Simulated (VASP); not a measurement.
# LaTi (Pm-3m) in VASP: further runs

The runs below take LaTi through single point, relaxation of cell and atoms, with LDA+U, LDA.

All numbers are computed with VASP 6.6.1; they aren't measurements. Logs are shortened: lines on timing, memory, paths and dates and some standing lists are left out, and cuts for length are marked.

**1. The cell of the first run**

The structure is cubic, space group Pm-3m (No. 221). The conventional cell has a = 3.644 Å, b = 3.644 Å, c = 3.644 Å, α = 90.00°, β = 90.00°, γ = 90.00°. Within 4.2 Å of Ti (site symmetry m-3m) lie 8 La at 3.16 Å and 6 Ti at 3.64 Å. La (site symmetry m-3m) has 8 Ti at 3.16 Å and 6 La at 3.64 Å within 4.2 Å.

**2. Single point, LDA+U**

INCAR

```
ALGO = Normal
EDIFF = 1E-6
ENCUT = 500
GGA = CA
GGA_COMPAT = False
ISIF = 2
ISMEAR = -1
LASPH = True
LCHARG = False
LDAU = True
LDAUJ = 0 0
LDAUL = -1 3
LDAUPRINT = 1
LDAUTYPE = 2
LDAUU = 0 6
LMAXMIX = 6
LREAL = False
LWAVE = False
NBANDS = 18
NELM = 200
PREC = Accurate
SIGMA = 0.1
```

KPOINTS

```
k-points
0
Gamma
  5 5 5
```

POSCAR

```
LaTi
1.0
    3.6444985214      0.0000000000      0.0000000000
    0.0000000000      3.6444985214      0.0000000000
    0.0000000000      0.0000000000      3.6444985214
Ti La
1 1
Direct
    0.5000000000      0.5000000000      0.5000000000
    0.0000000000      0.0000000000      0.0000000000
```

Potentials or basis: VASP PAW LDA potentials, release 64 (Ti_sv, La).

Launch:

```sh
$ cat potpaw_LDA.64/Ti_sv/POTCAR potpaw_LDA.64/La/POTCAR > POTCAR
$ mpirun -np 1 vasp_std > vasp.out
```

OUTCAR:

```text
EDIFF = 1E-6
   ENCUT = 500
   GGA = CA
   ISIF = 2
   ISMEAR = -1
   LASPH = True
   LREAL = False
   NELM = 200
   PREC = Accurate

 ion  position               nearest neighbor table
   1  0.500  0.500  0.500-   2 3.16   2 3.16   2 3.16   2 3.16   2 3.16   2 3.16   2 3.16   2 3.16

   2  0.000  0.000  0.000-   1 3.16   1 3.16   1 3.16   1 3.16   1 3.16   1 3.16   1 3.16   1 3.16

  LATTYP: Found a simple cubic cell.
 ALAT       =     3.6444985214

  Lattice vectors:

 A1 = (   3.6444985214,   0.0000000000,   0.0000000000)
 A2 = (   0.0000000000,   3.6444985214,   0.0000000000)
 A3 = (   0.0000000000,   0.0000000000,   3.6444985214)

Analysis of symmetry for initial positions (statically):
=====================================================================
 Subroutine PRICEL returns:
 Original cell was already a primitive cell.

 Routine SETGRP: Setting up the symmetry group for a
 simple cubic supercell.

 Subroutine GETGRP returns: Found 48 space group operations
 (whereof 48 operations were pure point group operations)
 out of a pool of 48 trial point group operations.

The static configuration has the point symmetry O_h .

Analysis of symmetry for dynamics (positions and initial velocities):
=====================================================================
 Subroutine PRICEL returns:
 Original cell was already a primitive cell.

 Routine SETGRP: Setting up the symmetry group for a
 simple cubic supercell.

 Subroutine GETGRP returns: Found 48 space group operations
 (whereof 48 operations were pure point group operations)
 out of a pool of 48 trial point group operations.

The dynamic configuration has the point symmetry O_h .

 Subroutine INISYM returns: Found 48 space group operations
 (whereof 48 operations are pure point group operations),
 and found     1 'primitive' translations

----------------------------------------------------------------------------------------

                                     Primitive cell

  volume of cell :      48.4076

  direct lattice vectors                    reciprocal lattice vectors
     3.644498521  0.000000000  0.000000000     0.274386173  0.000000000  0.000000000
     0.000000000  3.644498521  0.000000000     0.000000000  0.274386173  0.000000000
     0.000000000  0.000000000  3.644498521     0.000000000  0.000000000  0.274386173

  length of vectors
     3.644498521  3.644498521  3.644498521     0.274386173  0.274386173  0.274386173

  position of ions in fractional coordinates (direct lattice)
     0.500000000  0.500000000  0.500000000
     0.000000000  0.000000000  0.000000000

  ion indices of the primitive-cell ions
   primitive index   ion index
                 1           1
                 2           2

----------------------------------------------------------------------------------------

 KPOINTS: k-points

Automatic generation of k-mesh.
 Grid dimensions read from file:
 generate k-points for:    5    5    5

 Generating k-lattice:

  Cartesian coordinates                     Fractional coordinates (reciprocal lattice)
     0.054877235  0.000000000  0.000000000     0.200000000  0.000000000  0.000000000
     0.000000000  0.054877235  0.000000000     0.000000000  0.200000000  0.000000000
     0.000000000  0.000000000  0.054877235     0.000000000  0.000000000  0.200000000

  Length of vectors
     0.054877235  0.054877235  0.054877235

  Shift w.r.t. Gamma in fractional coordinates (k-lattice)
     0.000000000  0.000000000  0.000000000

 Subroutine IBZKPT returns following result:
 ===========================================

 Found     10 irreducible k-points:

 Following reciprocal coordinates:
            Coordinates               Weight
  0.000000  0.000000  0.000000      1.000000
  0.200000  0.000000  0.000000      6.000000
  0.400000  0.000000  0.000000      6.000000
  0.200000  0.200000  0.000000     12.000000
  0.400000  0.200000  0.000000     24.000000
  0.400000  0.400000  0.000000     12.000000
  0.200000  0.200000  0.200000      8.000000
  0.400000  0.200000  0.200000     24.000000
  0.400000  0.400000  0.200000     24.000000
  0.400000  0.400000  0.400000      8.000000
   k-points           NKPTS =     10   k-points in BZ     NKDIM =     10   number of bands    NBANDS=     18
   number of dos      NEDOS =    301   number of ions     NIONS =      2
   total plane-waves  NPLWV =  21952
   dimension x,y,z NGX =    28 NGY =   28 NGZ =   28
   dimension x,y,z NGXF=    56 NGYF=   56 NGZF=   56
   ions per type =               1   1
   NGX,Y,Z   is equivalent  to a cutoff of  12.77, 12.77, 12.77 a.u.
   NGXF,Y,Z  is equivalent  to a cutoff of  25.54, 25.54, 25.54 a.u.
 SYSTEM =  unknown system
   PREC   = accura    normal or accurate (medium, high low for compatibility)
   ISTART =      0    job   : 0-new  1-cont  2-samecut
   ICHARG =      2    charge: 1-file 2-atom 10-const
   ISPIN  =      1    spin polarized calculation?
   LNONCOLLINEAR =      F non collinear calculations
   LSORBIT =      F    spin-orbit coupling
   LASPH  =      T    aspherical Exc in radial PAW
   ENCUT  =  500.0 eV  36.75 Ry    6.06 a.u.   6.64  6.64  6.64*2*pi/ulx,y,z
   NELM   =    200;   NELMIN=  2; NELMDL= -5     # of ELM steps
   EDIFF  = 0.1E-05   stopping-criterion for ELM
   LREAL  =      F    real-space projection
   EDIFFG = 0.1E-04   stopping-criterion for IOM
   NSW    =      0    number of steps for IOM
   IBRION =     -1    ionic relax: 0-MD 1-quasi-New 2-CG
   NFREE  =      0    steps in history (QN), initial steepest desc. (CG)
   ISIF   =      2    stress and relaxation
   ISYM   =      2    0-nonsym 1-usesym 2-fastsym
   POTIM  = 0.5000    time-step for ionic-motion
   TEBEG  =    0.0;   TEEND  =   0.0 temperature during run
   PSTRESS=    0.0 pullay stress
   NELECT =      23.0000    total number of electrons
   NUPDOWN=      -1.0000    fix difference up-down
   EMIN   =  10.00;   EMAX   =-10.00  energy-range for DOS
   EFERMI =   0.00;   METHOD = LEGACY
   ISMEAR =    -1;   SIGMA  =   0.10  broadening in eV -4-tet -1-fermi 0-gaus
   EFERMI_NEDOS =   21; number of points for ismear=-14 and -15
   IALGO  =     38    algorithm
   IMIX   =      4    mixing-type and parameters
     AMIX     =   0.40;   BMIX     =  1.00
     AMIX_MAG =   1.60;   BMIX_MAG =  1.00
  volume/ion in A,a.u.               =      24.20       163.34
  Fermi-wavevector in a.u.,A,eV,Ry     =   1.277457  2.414044 22.203302  1.631897
  Thomas-Fermi vector in A             =   2.410056
   LORBIT       =      0    0 simple, 1 ext, 2 COOP (PROOUT), +10 PAW based schemes
 LDA+U is selected, type is set to LDAUTYPE =  2
   angular momentum for each species LDAUL =    -1    3
   U (eV)           for each species LDAUU =   0.0  6.0
   J (eV)           for each species LDAUJ =   0.0  0.0
   GGA     = CA    functional components
   LHFCALC =     F    Hartree Fock is set to
   AEXX    =    0.0000 exact exchange contribution
   IVDW    =     0    specifies the selected vdW correction
   LEPSILON=     F    determine dielectric tensor
   LRPA    =     F    only Hartree local field effects (RPA)
 non-spin polarized calculation
  energy-cutoff  :      500.00
  volume of cell :       48.41
 maximum number of plane-waves:      1245
 NGX is ok and might be reduce to    28

atom =   2  type =  2  l = 3

 onsite density matrix

spin component  1

  0.0039  0.0000 -0.0023 -0.0000 -0.0000  0.0000 -0.0000
  0.0000  0.0010  0.0000  0.0000  0.0000 -0.0000  0.0000
 -0.0023  0.0000  0.0051  0.0000 -0.0000  0.0000  0.0000
 -0.0000  0.0000  0.0000  0.0021 -0.0000  0.0000 -0.0000
 -0.0000  0.0000 -0.0000 -0.0000  0.0051 -0.0000  0.0023
  0.0000 -0.0000  0.0000  0.0000 -0.0000  0.0068  0.0000
 -0.0000  0.0000  0.0000 -0.0000  0.0023  0.0000  0.0039

spin component  2

  0.0039  0.0000 -0.0023 -0.0000 -0.0000  0.0000 -0.0000
  0.0000  0.0010  0.0000  0.0000  0.0000 -0.0000  0.0000
 -0.0023  0.0000  0.0051  0.0000 -0.0000  0.0000  0.0000
 -0.0000  0.0000  0.0000  0.0021 -0.0000  0.0000 -0.0000
 -0.0000  0.0000 -0.0000 -0.0000  0.0051 -0.0000  0.0023
  0.0000 -0.0000  0.0000  0.0000 -0.0000  0.0068  0.0000
 -0.0000  0.0000  0.0000 -0.0000  0.0023  0.0000  0.0039

 occupancies and eigenvectors

  o =  0.0010  v = -0.0000 -1.0000  0.0000  0.0000 -0.0000  0.0000  0.0000  0.0000  0.0000  0.0000  0.0000  0.0000  0.0000  0.0000      0.0000  0.0000  0.0000  0.0000  0.0000  0.0000  0.0000  0.0000  0.0000  0.0000  0.0000  0.0000  0.0000  0.0000
  o =  0.0010  v =  0.0000  0.0000  0.0000  0.0000  0.0000  0.0000  0.0000 -0.0000 -1.0000  0.0000  0.0000 -0.0000  0.0000  0.0000      0.0000  0.0000  0.0000  0.0000  0.0000  0.0000  0.0000  0.0000  0.0000  0.0000  0.0000  0.0000  0.0000  0.0000
  o =  0.0021  v = -0.0071 -0.0000 -0.0055 -0.9996  0.0160  0.0000 -0.0206  0.0000  0.0000  0.0000  0.0000  0.0000  0.0000  0.0000      0.0000  0.0000  0.0000  0.0000  0.0000  0.0000  0.0000  0.0000  0.0000  0.0000  0.0000  0.0000  0.0000  0.0000
  o =  0.0021  v =  0.0000  0.0000  0.0000  0.0000  0.0000  0.0000  0.0000 -0.0071 -0.0000 -0.0055 -0.9996  0.0160  0.0000 -0.0206      0.0000  0.0000  0.0000  0.0000  0.0000  0.0000  0.0000  0.0000  0.0000  0.0000  0.0000  0.0000  0.0000  0.0000
  o =  0.0021  v =  0.0000  0.0000  0.0000  0.0000  0.0000  0.0000  0.0000  0.2449 -0.0000  0.1897  0.0220  0.5821  0.0000 -0.7515      0.0000  0.0000  0.0000  0.0000  0.0000  0.0000  0.0000  0.0000  0.0000  0.0000  0.0000  0.0000  0.0000  0.0000
  o =  0.0021  v =  0.2449 -0.0000  0.1897  0.0220  0.5821  0.0000 -0.7515  0.0000  0.0000  0.0000  0.0000  0.0000  0.0000  0.0000      0.0000  0.0000  0.0000  0.0000  0.0000  0.0000  0.0000  0.0000  0.0000  0.0000  0.0000  0.0000  0.0000  0.0000
  o =  0.0021  v = -0.7517 -0.0000 -0.5822  0.0166  0.1895 -0.0000 -0.2446  0.0000  0.0000  0.0000  0.0000  0.0000  0.0000  0.0000      0.0000  0.0000  0.0000  0.0000  0.0000  0.0000  0.0000  0.0000  0.0000  0.0000  0.0000  0.0000  0.0000  0.0000
  o =  0.0021  v =  0.0000  0.0000  0.0000  0.0000  0.0000  0.0000  0.0000 -0.7517 -0.0000 -0.5822  0.0166  0.1895 -0.0000 -0.2446      0.0000  0.0000  0.0000  0.0000  0.0000  0.0000  0.0000  0.0000  0.0000  0.0000  0.0000  0.0000  0.0000  0.0000
  o =  0.0068  v =  0.0000  0.0000  0.0000  0.0000  0.0000  0.0000  0.0000 -0.0000 -0.0000 -0.0000  0.0000  0.0097  0.9999  0.0075      0.0000  0.0000  0.0000  0.0000  0.0000  0.0000  0.0000  0.0000  0.0000  0.0000  0.0000  0.0000  0.0000  0.0000
  o =  0.0068  v = -0.0000 -0.0000 -0.0000  0.0000  0.0097  0.9999  0.0075  0.0000  0.0000  0.0000  0.0000  0.0000  0.0000  0.0000      0.0000  0.0000  0.0000  0.0000  0.0000  0.0000  0.0000  0.0000  0.0000  0.0000  0.0000  0.0000  0.0000  0.0000
  o =  0.0068  v =  0.6124  0.0000 -0.7906 -0.0000 -0.0000 -0.0000 -0.0000  0.0000  0.0000  0.0000  0.0000  0.0000  0.0000  0.0000      0.0000  0.0000  0.0000  0.0000  0.0000  0.0000  0.0000  0.0000  0.0000  0.0000  0.0000  0.0000  0.0000  0.0000
  o =  0.0068  v =  0.0000  0.0000  0.0000  0.0000  0.0000  0.0000  0.0000  0.6124  0.0000 -0.7906 -0.0000 -0.0000 -0.0000 -0.0000      0.0000  0.0000  0.0000  0.0000  0.0000  0.0000  0.0000  0.0000  0.0000  0.0000  0.0000  0.0000  0.0000  0.0000
  o =  0.0068  v =  0.0000  0.0000  0.0000  0.0000  0.0000  0.0000  0.0000 -0.0000 -0.0000  0.0000  0.0000 -0.7905  0.0123 -0.6123      0.0000  0.0000  0.0000  0.0000  0.0000  0.0000  0.0000  0.0000  0.0000  0.0000  0.0000  0.0000  0.0000  0.0000
  o =  0.0068  v = -0.0000 -0.0000  0.0000  0.0000 -0.7905  0.0123 -0.6123  0.0000  0.0000  0.0000  0.0000  0.0000  0.0000  0.0000      0.0000  0.0000  0.0000  0.0000  0.0000  0.0000  0.0000  0.0000  0.0000  0.0000  0.0000  0.0000  0.0000  0.0000

 number of electron      22.9999998 magnetization

 Free energy of the ion-electron system (eV)
  ---------------------------------------------------
  ext. energy  EPLUGINS =         0.00000000
  ---------------------------------------------------
  free energy    TOTEN  =       -13.17534724 eV

  energy without entropy =      -13.06162703  energy(sigma->0) =      -13.11848713

 E-fermi :   8.9315     XC(G=0): -10.9903

 val. band max:        8.8968045586   @ k =   0.4000   0.2000   0.2000
 cond. band min:       9.0132542298   @ k =   0.4000   0.2000   0.0000
 fundamental gap:      0.1164496712
 Fermi energy:         8.9315014977

 k-point     1 :       0.0000    0.0000    0.0000
  band No.  band energies     occupation
      1     -47.3368      2.00000
      2     -23.9721      2.00000
      3     -23.9721      2.00000
      4     -23.9721      2.00000
      5     -23.2267      2.00000
      6      -6.5551      2.00000
[... 10 lines left out ...]
     17      13.7260      0.00000
     18      13.7278      0.00000
[... 172 lines left out ...]
      2     -24.0031      2.00000
      3     -24.0004      2.00000
      4     -24.0004      2.00000
      5     -22.9669      2.00000
      6      -7.2840      2.00000
[... 10 lines left out ...]
     17      12.7917      0.00000
     18      13.6796      0.00000

------------------------ aborting loop because EDIFF is reached ----------------------------------------

  FORCE on cell =-STRESS in cart. coord.  units (eV):
  Direction    XX          YY          ZZ          XY          YZ          ZX
  --------------------------------------------------------------------------------------
  -------------------------------------------------------------------------------------
  Total       -0.0472254     -0.0472254     -0.0472254      0.0000000      0.0000000     -0.0000000
  in kB       -1.5630485     -1.5630485     -1.5630485      0.0000000      0.0000000     -0.0000000
  external PRESSURE =      -1.5630485 kB  Pullay stress =       0.0000000 kB

 VOLUME and BASIS-vectors are now :
 -----------------------------------------------------------------------------
  energy-cutoff  :      500.00
  volume of cell :       48.41
      direct lattice vectors                 reciprocal lattice vectors
     3.644498521  0.000000000  0.000000000     0.274386173  0.000000000  0.000000000
     0.000000000  3.644498521  0.000000000     0.000000000  0.274386173  0.000000000
     0.000000000  0.000000000  3.644498521     0.000000000  0.000000000  0.274386173

 POSITION                                       TOTAL-FORCE (eV/Angst)
 -----------------------------------------------------------------------------------
      1.82225      1.82225      1.82225         0.000000      0.000000      0.000000
      0.00000      0.00000      0.00000         0.000000      0.000000      0.000000
 -----------------------------------------------------------------------------------
    total drift:                                0.000000      0.000000      0.000000

  FREE ENERGIE OF THE ION-ELECTRON SYSTEM (eV)
  ---------------------------------------------------
  free  energy   TOTEN  =       -13.1753472359 eV

  energy  without entropy=      -13.0616270275  energy(sigma->0) =      -13.11848713
```

Wall time 7.9 s (1 thread of Intel Xeon (Emerald Rapids), shared host); peak memory 0.15 GiB.

What came out:

| Property | Result |
| --- | --- |
| Free energy | -13.1753 eV |
| Pressure | -0.2 GPa |
| Band gap on the k mesh | zero (an odd number of electrons rules out a gap without spin polarisation) |

Levels at points of the mesh, in eV from the Fermi level:
| k point | band 7 | band 8 | band 9 | band 10 | band 11 | band 12 | band 13 | band 14 | band 15 | band 16 |
| --- | --- | --- | --- | --- | --- | --- | --- | --- | --- | --- |
| (0.00, 0.00, 0.00) | -15.49 | -15.49 | -4.22 | -2.31 | -2.31 | 0.71 | 0.71 | 0.71 | 2.94 | 2.94 |

Eigenvalues of the final occupation matrices:
| site | spin | trace | eigenvalues |
| --- | --- | --- | --- |
| site 2 f | 1 | 0.03 | 0.00 0.00 0.00 0.00 0.01 0.01 0.01 |
| site 2 f | 2 | 0.03 | 0.00 0.00 0.00 0.00 0.01 0.01 0.01 |

Caveat: spin-orbit coupling is left out, which moves the levels of the heavy elements; U without spin polarisation on a metal has little footing; the U is typed as a test and isn't derived for this compound.

(Part 1 of 2 ends here.)

The gap in the log of VASP goes by the Fermi energy; the results here count the filled bands.